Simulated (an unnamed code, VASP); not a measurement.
LiH: VASP beside the unnamed code

INCAR

```
PREC = Accurate
ENCUT = 600
EDIFF = 1E-7
ISMEAR = 0
SIGMA = 0.1
LREAL = F
LASPH = T
NELM = 60
ALGO = Normal
ISIF = 3
LWAVE = F
LCHARG = F
GGA = PE
IBRION = 2
NSW = 90
EDIFFG = -0.04
```

Contents of KPOINTS:

```
regular mesh
0
Gamma
  4 6 4
```

POSCAR

```
LiH
1.0
    4.9914183400      0.0000000000      0.0000000000
    0.0000000000      3.1196364600      0.0000000000
    0.0000000000      0.0000000000      5.4033688500
Li H
2 2
Direct
    0.0000000000      0.0000000000      0.0000000000
    0.0000000000      0.5000000000      0.5000000000
    0.7600000000      0.0000000000      0.6666666700
    0.2400000000      0.0000000000      0.3333333300
```

Input for the unnamed code:

```yaml
crystal:
  lattice:
    - [4.99141834, 0.0, 0.0]
    - [0.0, 3.11963646, 0.0]
    - [0.0, 0.0, 5.40336885]
  atoms:
    - { symbol: Li, position: [0.0, 0.0, 0.0] }
    - { symbol: Li, position: [0.0, 0.5, 0.5] }
    - { symbol: H, position: [0.76, 0.0, 0.66666667] }
    - { symbol: H, position: [0.24, 0.0, 0.33333333] }
basis:
  ecutwfc: 420
kpoints:
  mp_grid: { grid: [4, 6, 4] }
hamiltonian:
  xc: pbe
scf:
  occupations: { method: gaussian, width: 0.1 }
  lower_state_search: "off"
output:
  forces: true
  stress: true
  eigenvalues: true
relax:
  adjacent_minimum: "off"
  f_tol: 0.04
  max_steps: 70
  cell: { stress_tol: 0.4 }
```

Change from the starting cell: ordered vacancies on the anion sites of cadmium iodide (P2/m, No. 10).

Alike in both runs: task relaxation of cell and atoms; functional PBE; k mesh 4 × 6 × 4; occupations gaussian, width 0.1 eV; no spin polarisation.

|  | VASP | unnamed code |
| --- | --- | --- |
| version | VASP 6.6.1 | unnamed code |
| potentials or method | VASP PAW PBE potentials, release 64 (Li_sv, H), cutoff 600 eV | scalar-relativistic, plane waves, PAW |
| valence electrons in the cell | 8 | 8 |

```csv
,VASP,unnamed code,unnamed code less VASP
"gap on the k mesh at the Fermi level, each at its own relaxed structure (eV)",0.29,1.20,+0.907
relaxed volume (Å³/atom),9.66,18.50,+8.836
relaxed cell length with the largest relative difference (Å),2.814,4.367,+1.5524
```

One of these differences is far larger than is usual between the two programs; its cause wasn't traced.

Noted on VASP's run: the cutoff is short for stress, so the pressure is rough; the volume moved by over 15 %.

Time and hardware:

- unnamed code: 19 s of wall time on 1 thread of an Arm Neoverse V2, started by `dft run input.yaml --threads 1 --pin off --max-ram 2048MiB --backend cpu --events-out ev --progress --plain --runs-dir out`.

Each run was timed once on a shared host, so it is rough. The unnamed code's time covers its whole relaxation, of 11 steps. The unnamed code was a development build.
